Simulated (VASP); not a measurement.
# ThSi3 (Pm-3m) in VASP: further runs, part 2 of 2

VASP 6.6.1. The steps go on from the part before.

**4. Single point, PBE**

This run uses another cell than the first one, of 19.20 Å³/atom.

The input, INCAR:

```
SYSTEM = ThSi3
PREC     = Accurate       ! precision mode
ENCUT    = 520            ! plane-wave cutoff, eV
EDIFF    = 1E-6           ! SCF threshold, eV
ISMEAR   = 0              ! smearing method
SIGMA    = 0.05           ! smearing width, eV
LREAL    = .FALSE.        ! projectors in reciprocal space
LASPH    = .TRUE.         ! aspherical terms in the spheres
NELM     = 60             ! most SCF steps
ALGO     = Fast           ! electronic algorithm
ISIF     = 2              ! what is computed and relaxed
LWAVE    = .FALSE.        ! write WAVECAR
LCHARG   = .TRUE.         ! write CHGCAR
GGA      = PE             ! functional
LELF     = .TRUE.         ! ELF
LVHAR    = .TRUE.       
NBANDS   = 20             ! bands
```

The input, KPOINTS:

```
regular mesh
0
G
  8 8 8
  0 0 0
```

The input, POSCAR:

```
ThSi3
1.0
    4.2507215873      0.0000000000      0.0000000000
    0.0000000000      4.2507215873      0.0000000000
    0.0000000000      0.0000000000      4.2507215873
Th Si
1 3
Direct
    0.0000000000      0.0000000000      0.0000000000
    0.0000000000      0.5000000000      0.5000000000
    0.5000000000      0.5000000000      0.0000000000
    0.5000000000      0.0000000000      0.5000000000
```

Potentials or basis: VASP PAW PBE potentials, release 64 (Th, Si).

Launch:

```
cat potpaw_PBE.64/Th/POTCAR potpaw_PBE.64/Si/POTCAR > POTCAR
mpirun -np 1 vasp_std > vasp.out
```

OUTCAR:

```text
SYSTEM = ThSi3
   PREC = Accurate
   ENCUT = 520
   EDIFF = 1E-6
   ISMEAR = 0
   LREAL = .FALSE.
   LASPH = .TRUE.
   NELM = 60
   ISIF = 2
   GGA = PE

 ion  position               nearest neighbor table
   1  0.000  0.000  0.000-   2 3.01   3 3.01   4 3.01   2 3.01   4 3.01   2 3.01   3 3.01   2 3.01
                             3 3.01   4 3.01   4 3.01   3 3.01
   2  0.000  0.500  0.500-   1 3.01   3 3.01   4 3.01   1 3.01   3 3.01   1 3.01   4 3.01   1 3.01
                             3 3.01   4 3.01   3 3.01   4 3.01
   3  0.500  0.500  0.000-   1 3.01   2 3.01   4 3.01   2 3.01   4 3.01   1 3.01   4 3.01   4 3.01
                             1 3.01   2 3.01   2 3.01   1 3.01
   4  0.500  0.000  0.500-   1 3.01   2 3.01   3 3.01   1 3.01   3 3.01   2 3.01   3 3.01   3 3.01
[... 758 lines left out ...]
  Total        0.0589204      0.0589204      0.0589204      0.0000000     -0.0000000      0.0000000
  in kB        1.2291037      1.2291037      1.2291037      0.0000000     -0.0000000      0.0000000
  external PRESSURE =       1.2291037 kB  Pullay stress =       0.0000000 kB

 VOLUME and BASIS-vectors are now :
 -----------------------------------------------------------------------------
  energy-cutoff  :      520.00
  volume of cell :       76.80
      direct lattice vectors                 reciprocal lattice vectors
     4.250721587  0.000000000  0.000000000     0.235254175  0.000000000  0.000000000
     0.000000000  4.250721587  0.000000000     0.000000000  0.235254175  0.000000000
     0.000000000  0.000000000  4.250721587     0.000000000  0.000000000  0.235254175

 POSITION                                       TOTAL-FORCE (eV/Angst)
 -----------------------------------------------------------------------------------
      0.00000      0.00000      0.00000         0.000000      0.000000      0.000000
      0.00000      2.12536      2.12536         0.000000      0.000000      0.000000
      2.12536      2.12536      0.00000         0.000000      0.000000      0.000000
      2.12536      0.00000      2.12536         0.000000      0.000000      0.000000
 -----------------------------------------------------------------------------------
    total drift:                                0.000000      0.000000     -0.000000

  FREE ENERGIE OF THE ION-ELECTRON SYSTEM (eV)
  ---------------------------------------------------
  free  energy   TOTEN  =       -24.7986249920 eV

  energy  without entropy=      -24.7962463178  energy(sigma->0) =      -24.79743565
```

OSZICAR:

```text
N       E                     dE             d eps       ncg     rms          rms(c)
DAV:   1     0.148481661441E+03    0.14848E+03   -0.10031E+04  1400   0.109E+03
DAV:   2    -0.552493008505E+01   -0.15401E+03   -0.14907E+03  1644   0.221E+02
DAV:   3    -0.249392576741E+02   -0.19414E+02   -0.18739E+02  2076   0.692E+01
[... 17 lines left out ...]
RMM:  21    -0.247986318807E+02   -0.22737E-05   -0.47315E-06  1534   0.105E-02    0.281E-02
RMM:  22    -0.247986349721E+02   -0.30914E-05   -0.40032E-06  1555   0.102E-02    0.393E-02
RMM:  23    -0.247986297273E+02    0.52448E-05   -0.38567E-06  1687   0.105E-02    0.301E-02
RMM:  24    -0.247986259455E+02    0.37818E-05   -0.63208E-06  1839   0.122E-02    0.207E-02
RMM:  25    -0.247986249920E+02    0.95349E-06   -0.15943E-06  1322   0.864E-03
   1 F= -.24798625E+02 E0= -.24797436E+02  d E =-.237867E-02
```

Wall time 59 s (1 thread of Intel Xeon Platinum 8488C (Sapphire Rapids), shared host); peak memory 0.22 GiB.

Results:

```yaml
Free_energy: -24.7986 eV
Pressure: 0.1 GPa
Band_gap_on_the_k_mesh: zero (bands 12 and 13 overlap by 2.86 eV)
```

Levels at points of the mesh, in eV from the Fermi level:
```tsv
k point	band 8	band 9	band 10	band 11	band 12	band 13	band 14	band 15	band 16	band 17
(0.00, 0.00, 0.00)	-2.72	-2.72	-2.72	0.13	0.13	0.13	1.26	1.26	1.26	1.87
(0.50, 0.00, 0.00)	-3.55	-3.55	-3.19	-0.54	-0.54	0.29	0.90	1.96	2.45	3.12
(0.50, 0.50, 0.00)	-5.20	-2.37	-2.37	-1.01	-0.75	0.20	0.20	2.67	2.67	2.89
(0.50, 0.50, 0.50)	-5.56	-2.19	-2.19	-2.19	2.28	2.28	2.28	2.39	2.99	2.99
```

Caveat: spin-orbit coupling is left out, which moves the levels of the heavy elements.

**5. The runs side by side**

| cell | k mesh | gap on the mesh (eV) | pressure (GPa) |
| --- | --- | --- | --- |
| a = 4.568 Å, 4 atoms | 4 × 4 × 4 | none | -13.7 |
| a = 4.254 Å, 4 atoms | 8 × 8 × 8 | none | -0.2 |
| a = 4.251 Å, 4 atoms | 8 × 8 × 8 | none | 0.1 |

Alike in all rows: task single point; level PBE; potentials or basis VASP PAW PBE potentials, release 64 (Th, Si); no spin polarisation; cutoff (eV) 520; smearing gaussian 0.05 eV.

Caveats: spin-orbit coupling is left out, which moves the levels of the heavy elements; the cell stands under tension (at least some runs).

Absolute energies hang on the potentials; compare differences alone.
